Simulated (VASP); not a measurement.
# HN2Cl in VASP: a series of runs, part 2 of 2

VASP 6.6.1. Earlier steps stand in the parts before.

### 3 Single point, PBEsol

Input file INCAR:

```
PREC = Accurate ; ENCUT = 520
EDIFF = 1E-6 ; ISMEAR = -1
SIGMA = 0.05 ; LREAL = Auto
LASPH = T ; NELM = 100
ALGO = Normal ; ISIF = 2
LWAVE = F ; LCHARG = F
GGA = PS ; NBANDS = 61
```

Input file KPOINTS:

```
Automatic mesh
0
Gamma
  1 1 1
```

Input file POSCAR:

```
HN2Cl
1.0
    8.4319830000      0.0000000000      0.0000000000
    0.0000000000      8.4319830000      0.0000000000
    0.0000000000      0.0000000000      8.4319830000
N Cl H
10 5 5
Direct
    0.1872750455      0.8641739434      0.3171851746
    0.1391962009      0.8068090270      0.4281317930
    0.8295201734      0.1754035794      0.5420433129
    0.7493136549      0.1083968030      0.4658097627
    0.2780603329      0.2299459095      0.6275273563
    0.3801003868      0.1493005856      0.6241236492
    0.3831008673      0.5942493006      0.6836114352
    0.3300172688      0.5499773897      0.5732577971
    1.0128696891      0.5058003556      0.9570939600
    1.0527891245      0.6188935628      1.0181353544
    0.4959094438      0.3764713473      0.1843338631
    0.1222013849      0.0664137961      0.0062737318
    0.8021956401      0.6668656709      0.2400028558
    0.3773845369      0.7708032618      0.1147535520
    0.8023379554      0.8493968738      0.8066429925
    0.3867892049      0.4152759796      0.2965257401
    0.2277163035      0.1022298076      0.1012098815
    0.7165692815      0.7685973750      0.3111604945
    0.4480203530      0.6920080365      0.0004743843
    0.6744558190      0.7580423253      0.8009859602
```

Potentials or basis: VASP PAW PBE potentials, release 64 (N, Cl, H).

Run with:

```console
cat potpaw_PBE.64/N/POTCAR potpaw_PBE.64/Cl/POTCAR potpaw_PBE.64/H/POTCAR > POTCAR
mpirun -np 1 vasp_gam > vasp.out
```

OUTCAR:

```text
PREC = Accurate
   ENCUT = 520
   EDIFF = 1E-6
   ISMEAR = -1
   LREAL = Auto
   LASPH = T
   NELM = 100
   ISIF = 2
   GGA = PS

 ion  position               nearest neighbor table
   1  0.187  0.864  0.317-   2 1.13
   2  0.139  0.807  0.428-   1 1.13
   3  0.830  0.175  0.542-   4 1.09
   4  0.749  0.108  0.466-   3 1.09
   5  0.278  0.230  0.628-   6 1.10
   6  0.380  0.149  0.624-   5 1.10
[... 12 lines left out ...]
  19  0.448  0.692  0.000-  14 1.31
  20  0.674  0.758  0.801-  15 1.33

  LATTYP: Found a simple cubic cell.
 ALAT       =     8.4319830000

  Lattice vectors:

 A1 = (   8.4319830000,   0.0000000000,   0.0000000000)
 A2 = (   0.0000000000,   8.4319830000,   0.0000000000)
 A3 = (   0.0000000000,   0.0000000000,   8.4319830000)

Analysis of symmetry for initial positions (statically):
=====================================================================
 Subroutine PRICEL returns:
 Original cell was already a primitive cell.

 Routine SETGRP: Setting up the symmetry group for a
 simple cubic supercell.

[... 183 lines left out ...]
 Fermi energy:        -3.1494028434

 k-point     1 :       0.0000    0.0000    0.0000
  band No.  band energies     occupation
      1     -25.9643      2.00000
      2     -25.5582      2.00000
      3     -25.4019      2.00000
      4     -24.9456      2.00000
      5     -24.5099      2.00000
      6     -18.1916      2.00000
[... 49 lines left out ...]
     56       1.3164      0.00000
     57       1.9230      0.00000
 [bands above 57 left out]

------------------------ aborting loop because EDIFF is reached ----------------------------------------

  FORCE on cell =-STRESS in cart. coord.  units (eV):
  Direction    XX          YY          ZZ          XY          YZ          ZX
  --------------------------------------------------------------------------------------
  -------------------------------------------------------------------------------------
  Total        4.2280830      0.9311402      1.6228477     -1.8468346      1.3284589      3.4134137
  in kB       11.2996481      2.4884933      4.3370976     -4.9357074      3.5503366      9.1224258
  external PRESSURE =       6.0417463 kB  Pullay stress =       0.0000000 kB

 VOLUME and BASIS-vectors are now :
 -----------------------------------------------------------------------------
  energy-cutoff  :      520.00
  volume of cell :      599.50
      direct lattice vectors                 reciprocal lattice vectors
     8.431983000  0.000000000  0.000000000     0.118596065  0.000000000  0.000000000
     0.000000000  8.431983000  0.000000000     0.000000000  0.118596065  0.000000000
     0.000000000  0.000000000  8.431983000     0.000000000  0.000000000  0.118596065

 POSITION                                       TOTAL-FORCE (eV/Angst)
 -----------------------------------------------------------------------------------
      1.57910      7.28670      2.67450        -1.223957     -0.633992      2.579188
      1.17370      6.80300      3.61000         0.701142      0.976027     -1.857725
      6.99450      1.47900      4.57050         2.120697      1.810829      1.994254
      6.31820      0.91400      3.92770        -2.107345     -1.804545     -2.042119
      2.34460      1.93890      5.29130        -1.902060      1.310023      0.075897
      3.20500      1.25890      5.26260         1.861701     -1.527878     -0.049250
[... 12 lines left out ...]
      3.77770      5.83500      0.00400        -0.162864      0.232687      0.499859
      5.68700      6.39180      6.75390         0.853214      0.610431      0.024045
 -----------------------------------------------------------------------------------
    total drift:                               -0.001094      0.001882      0.001385

  FREE ENERGIE OF THE ION-ELECTRON SYSTEM (eV)
  ---------------------------------------------------
  free  energy   TOTEN  =      -115.2921669763 eV

  energy  without entropy=     -115.2921669762  energy(sigma->0) =     -115.29216698
```

Run time: 48 s. Hardware: 1 thread of Intel Xeon 6975P-C (Granite Rapids), shared host; peak memory 0.54 GiB.

Results:

| Item | Value |
| --- | --- |
| Free energy | -115.2922 eV |
| Pressure | 0.6 GPa |
| Largest force | 3.445 eV/Å |

Forces in eV/Å, atoms in the order of the input:
```
N   -1.224 -0.634  2.579
N    0.701  0.976 -1.858
N    2.121  1.811  1.994
N   -2.107 -1.805 -2.042
N   -1.902  1.310  0.076
N    1.862 -1.528 -0.049
N    0.889  0.782  1.834
N   -0.756 -0.639 -1.830
N    0.975  2.518  1.342
N   -0.867 -2.697 -1.530
Cl  -1.224  0.180  1.218
Cl  -1.478 -0.258 -1.301
Cl   0.173 -0.259 -0.067
Cl   0.852 -0.513 -1.023
Cl  -0.895 -0.576 -0.075
H    1.153 -0.329 -1.205
H    1.395  0.441  1.163
H   -0.357  0.377  0.249
H   -0.163  0.233  0.500
H    0.853  0.610  0.024
```

Stress tensor (GPa, compression positive):
```
 1.13 -0.49  0.91
-0.49  0.25  0.36
 0.91  0.36  0.43
```

Levels at points of the mesh, in eV from the Fermi level:
```tsv
k point	band 42	band 43	band 44	band 45	band 46	band 47	band 48	band 49
(0.00, 0.00, 0.00)	-1.58	-1.54	-1.46	-1.24	3.31	3.45	3.73	3.76
```

Caveat: the k points lie up to 0.75 Å⁻¹ apart; the standard files for N, O and F lose accuracy on very short bonds; the PAW data sets were made with another functional, which shifts forces and pressure a little.

### 4 Single point, PBEsol

Input file INCAR:

```
SYSTEM = HN2Cl
PREC = Accurate
ENCUT = 520
EDIFF = 1E-6
ISMEAR = -1
SIGMA = 0.05
LREAL = Auto
LASPH = .True.
NELM = 60
ALGO = Normal
ISIF = 2
LWAVE = .False.
LCHARG = .False.
GGA = PS
NBANDS = 61
```

Input file KPOINTS:

```
Automatic mesh
0
Gamma
  1 1 1
  0 0 0
```

Input file POSCAR:

```
HN2Cl
1.0
    8.4319830000      0.0000000000      0.0000000000
    0.0000000000      8.4319830000      0.0000000000
    0.0000000000      0.0000000000      8.4319830000
N Cl H
10 5 5
Direct
    0.1924102551      0.8448546445      0.3704585268
    0.1159632319      0.7598212662      0.4311204138
    0.7601770544      0.2000359820      0.5811800142
    0.8265671314      0.1218218775      0.5094886932
    0.2757832885      0.1925644300      0.5205774253
    0.3433237472      0.1549694775      0.6301601889
    0.4169363245      0.5180038907      0.7076982959
    0.2985774521      0.5296381646      0.6461232192
    1.0025281123      0.5447117244      0.9378458187
    1.0370158479      0.6020529216      1.0439062792
    0.5144697279      0.4042821244      0.1888286539
    0.0995495366      0.0918763712      0.0049217367
    0.7947833861      0.6902646744      0.2829109119
    0.3980321118      0.7476058716      0.0613141654
    0.8090860714      0.8477958269      0.7564649976
    0.4611014989      0.4807647264      0.3036770828
    0.2380697399      0.0268857278     -0.0460389923
    0.7296385678      0.6490762612      0.4185255117
    0.5330300120      0.7071883328      0.1194973946
    0.9462661393      0.9159885640      0.7703288776
```

Potentials or basis: VASP PAW PBE potentials, release 64 (N, Cl, H).

Run with:

```console
cat potpaw_PBE.64/N/POTCAR potpaw_PBE.64/Cl/POTCAR potpaw_PBE.64/H/POTCAR > POTCAR
mpirun -np 1 vasp_gam > vasp.out
```

OUTCAR:

```text
SYSTEM = HN2Cl
   PREC = Accurate
   ENCUT = 520
   EDIFF = 1E-6
   ISMEAR = -1
   LREAL = Auto
   LASPH = .True.
   NELM = 60
   ISIF = 2
   GGA = PS

 ion  position               nearest neighbor table
   1  0.192  0.845  0.370-   2 1.09
   2  0.116  0.760  0.431-   1 1.09
   3  0.760  0.200  0.581-   4 1.06
   4  0.827  0.122  0.509-   3 1.06
   5  0.276  0.193  0.521-   6 1.13
   6  0.343  0.155  0.630-   5 1.13
[... 12 lines left out ...]
  19  0.533  0.707  0.119-  14 1.29
  20  0.946  0.916  0.770-  15 1.30

  LATTYP: Found a simple cubic cell.
 ALAT       =     8.4319830000

  Lattice vectors:

 A1 = (   8.4319830000,   0.0000000000,   0.0000000000)
 A2 = (   0.0000000000,   8.4319830000,   0.0000000000)
 A3 = (   0.0000000000,   0.0000000000,   8.4319830000)

Analysis of symmetry for initial positions (statically):
=====================================================================
 Subroutine PRICEL returns:
 Original cell was already a primitive cell.

 Routine SETGRP: Setting up the symmetry group for a
 simple cubic supercell.

 Subroutine GETGRP returns: Found  1 space group operations
 (whereof  1 operations were pure point group operations)
 out of a pool of 48 trial point group operations.

The static configuration has the point symmetry C_1 .

Analysis of symmetry for dynamics (positions and initial velocities):
=====================================================================
 Subroutine PRICEL returns:
 Original cell was already a primitive cell.

 Routine SETGRP: Setting up the symmetry group for a
 simple cubic supercell.

 Subroutine GETGRP returns: Found  1 space group operations
 (whereof  1 operations were pure point group operations)
 out of a pool of 48 trial point group operations.

The dynamic configuration has the point symmetry C_1 .

[... 131 lines left out ...]
  volume/ion in A,a.u.               =      29.97       202.28
  Fermi-wavevector in a.u.,A,eV,Ry     =   0.870080  1.644213 10.300148  0.757040
  Thomas-Fermi vector in A             =   1.988994
   LORBIT       =      0    0 simple, 1 ext, 2 COOP (PROOUT), +10 PAW based schemes
   GGA     = PS    functional components
   LHFCALC =     F    Hartree Fock is set to
   AEXX    =    0.0000 exact exchange contribution
   IVDW    =     0    specifies the selected vdW correction
   LEPSILON=     F    determine dielectric tensor
   LRPA    =     F    only Hartree local field effects (RPA)
 non-spin polarized calculation
  energy-cutoff  :      520.00
  volume of cell :      599.50
 maximum number of plane-waves:      8068
 NGX is ok and might be reduce to    64

 number of electron      90.0000006 magnetization

 Free energy of the ion-electron system (eV)
  ---------------------------------------------------
  ext. energy  EPLUGINS =         0.00000000
  ---------------------------------------------------
  free energy    TOTEN  =      -115.12121374 eV

  energy without entropy =     -115.12121374  energy(sigma->0) =     -115.12121374

 E-fermi :  -3.2880     XC(G=0):  -5.3837

 val. band max:       -4.5547831426   @ k =   0.0000   0.0000   0.0000
 cond. band min:       0.1458664968   @ k =   0.0000   0.0000   0.0000
 fundamental gap:      4.7006496394
 Fermi energy:        -3.2879650531

 k-point     1 :       0.0000    0.0000    0.0000
  band No.  band energies     occupation
      1     -25.9556      2.00000
      2     -25.8734      2.00000
      3     -25.2767      2.00000
      4     -25.1317      2.00000
      5     -25.0149      2.00000
      6     -18.5468      2.00000
[... 49 lines left out ...]
     56       1.6826      0.00000
     57       1.9709      0.00000
 [bands above 57 left out]

------------------------ aborting loop because EDIFF is reached ----------------------------------------

  FORCE on cell =-STRESS in cart. coord.  units (eV):
  Direction    XX          YY          ZZ          XY          YZ          ZX
  --------------------------------------------------------------------------------------
  -------------------------------------------------------------------------------------
  Total        1.8893313     10.0670383     10.1561786     -0.0908940      8.0233073     -3.7861009
  in kB        5.0492809     26.9043893     27.1426188     -0.2429163     21.4424716    -10.1184408
  external PRESSURE =      19.6987630 kB  Pullay stress =       0.0000000 kB

 VOLUME and BASIS-vectors are now :
 -----------------------------------------------------------------------------
  energy-cutoff  :      520.00
  volume of cell :      599.50
      direct lattice vectors                 reciprocal lattice vectors
     8.431983000  0.000000000  0.000000000     0.118596065  0.000000000  0.000000000
     0.000000000  8.431983000  0.000000000     0.000000000  0.118596065  0.000000000
     0.000000000  0.000000000  8.431983000     0.000000000  0.000000000  0.118596065

 POSITION                                       TOTAL-FORCE (eV/Angst)
 -----------------------------------------------------------------------------------
      1.62240      7.12380      3.12370         2.018538      2.312049     -1.557192
      0.97780      6.40680      3.63520        -1.947141     -2.222113      1.664612
      6.40980      1.68670      4.90050        -5.690329      6.765332      6.042092
      6.96960      1.02720      4.29600         5.686976     -6.569857     -6.183210
      2.32540      1.62370      4.38950         1.379278     -0.807143      2.189232
      2.89490      1.30670      5.31350        -1.405553      0.646952     -2.221395
[... 12 lines left out ...]
      4.49450      5.96300      1.00760         0.446354     -0.033281      0.103012
      7.97890      7.72360      6.49540        -0.146699     -0.017584      0.079920
 -----------------------------------------------------------------------------------
    total drift:                               -0.000728     -0.001566      0.002058

  FREE ENERGIE OF THE ION-ELECTRON SYSTEM (eV)
  ---------------------------------------------------
  free  energy   TOTEN  =      -115.1212137407 eV

  energy  without entropy=     -115.1212137406  energy(sigma->0) =     -115.12121374
```

OSZICAR:

```text
N       E                     dE             d eps       ncg     rms          rms(c)
DAV:   1     0.884669567331E+03    0.88467E+03   -0.41001E+04   122   0.125E+03
DAV:   2     0.478998257989E+01   -0.87988E+03   -0.85148E+03   180   0.276E+02
DAV:   3    -0.117787425848E+03   -0.12258E+03   -0.12199E+03   148   0.119E+02
DAV:   4    -0.120502543850E+03   -0.27151E+01   -0.27033E+01   148   0.220E+01
DAV:   5    -0.120546887286E+03   -0.44343E-01   -0.44304E-01   148   0.259E+00    0.247E+01
DAV:   6    -0.116161596618E+03    0.43853E+01   -0.58802E+00   140   0.916E+00    0.142E+01
DAV:   7    -0.115140255032E+03    0.10213E+01   -0.50039E+00   148   0.826E+00    0.358E+00
DAV:   8    -0.115113232192E+03    0.27023E-01   -0.42142E-01   148   0.274E+00    0.171E+00
DAV:   9    -0.115121021878E+03   -0.77897E-02   -0.20352E-02   156   0.594E-01    0.585E-01
DAV:  10    -0.115120474878E+03    0.54700E-03   -0.16931E-02   140   0.536E-01    0.126E-01
DAV:  11    -0.115120976530E+03   -0.50165E-03   -0.15865E-03   148   0.184E-01    0.136E-01
DAV:  12    -0.115121074235E+03   -0.97706E-04   -0.25438E-04   132   0.741E-02    0.506E-02
DAV:  13    -0.115121220934E+03   -0.14670E-03   -0.20042E-04   132   0.741E-02    0.272E-02
DAV:  14    -0.115121222807E+03   -0.18727E-05   -0.95326E-05   156   0.468E-02    0.168E-02
DAV:  15    -0.115121217722E+03    0.50849E-05   -0.17736E-05   140   0.193E-02    0.728E-03
DAV:  16    -0.115121214851E+03    0.28713E-05   -0.18433E-06   108   0.841E-03    0.343E-03
DAV:  17    -0.115121213721E+03    0.11300E-05   -0.16520E-06   116   0.706E-03    0.320E-03
DAV:  18    -0.115121213741E+03   -0.19893E-07   -0.91945E-07    84   0.432E-03
   1 F= -.11512121E+03 E0= -.11512121E+03  d E =-.272093E-10
```

stdout:

```text
POSCAR found type information on POSCAR N ClH
 POSCAR found :  3 types and      20 ions
 scaLAPACK will be used
 -----------------------------------------------------------------------------
|                                                                             |
|                                                                             |
|     You enforced a specific xc type in the INCAR file but a different       |
|     I HOPE YOU KNOW WHAT YOU ARE DOING!                                     |
|                                                                             |
 -----------------------------------------------------------------------------

 LDA part: xc-table for (Slater+PW92), standard interpolation
 POSCAR, INCAR and KPOINTS ok, starting setup
 FFT: planning ... GRIDC
 FFT: planning ... GRID_SOFT
 FFT: planning ... GRID
 WAVECAR not read
 entering main loop
```

It took 58 s on 1 thread of Intel Xeon 6975P-C (Granite Rapids), shared host; peak memory 0.54 GiB.

What came out:

* Free energy: -115.1212 eV
* Pressure: 2.0 GPa
* Largest force: 10.708 eV/Å

Forces in eV/Å, atoms in the order of the input:
```
N    2.019  2.312 -1.557
N   -1.947 -2.222  1.665
N   -5.690  6.765  6.042
N    5.687 -6.570 -6.183
N    1.379 -0.807  2.189
N   -1.406  0.647 -2.221
N   -2.140  0.290 -1.126
N    2.213 -0.169  1.201
N   -2.802 -4.757 -8.663
N    2.889  4.652  8.552
Cl   0.525 -1.064 -0.908
Cl   1.409 -0.726 -0.663
Cl  -0.574 -0.119  0.635
Cl  -0.385  0.355 -0.272
Cl   0.072 -0.092  0.091
H   -0.560  0.646  0.994
H   -1.347  0.673  0.622
H    0.358  0.238 -0.581
H    0.446 -0.033  0.103
H   -0.147 -0.018  0.080
```

Levels at points of the mesh, in eV from the Fermi level:
```csv
k point,band 41,band 42,band 43,band 44,band 45,band 46,band 47,band 48,band 49,band 50
"(0.00, 0.00, 0.00)",-1.70,-1.68,-1.63,-1.43,-1.27,3.43,3.66,3.76,4.06,4.44
```

Caveat: the k points lie up to 0.75 Å⁻¹ apart; the standard files for N, O and F lose accuracy on very short bonds; the atoms stand as in a frame of molecular dynamics; the PAW data sets were made with another functional, which shifts forces and pressure a little.

### 5 Overview

| cell | pressure (GPa) | largest force (eV/Å) |
| --- | --- | --- |
| as given, atomic positions A | 0.6 | 6.02 |
| as given, atomic positions B | 0.6 | 3.44 |
| as given, atomic positions C | 2.0 | 10.71 |

Alike in all rows: task single point; level PBEsol; potentials or basis VASP PAW PBE potentials, release 64 (N, Cl, H); no spin polarisation; k mesh 1 × 1 × 1; cutoff (eV) 520; smearing fermi-dirac 0.05 eV.

Caveats: all runs use coarse meshes; the standard files for N, O and F lose accuracy on very short bonds; the PAW data sets were made with another functional, which shifts forces and pressure a little; the atoms stand as in a frame of molecular dynamics (at least some runs).

Total energies depend on the potentials used, so only differences within one code and one set of settings carry meaning.
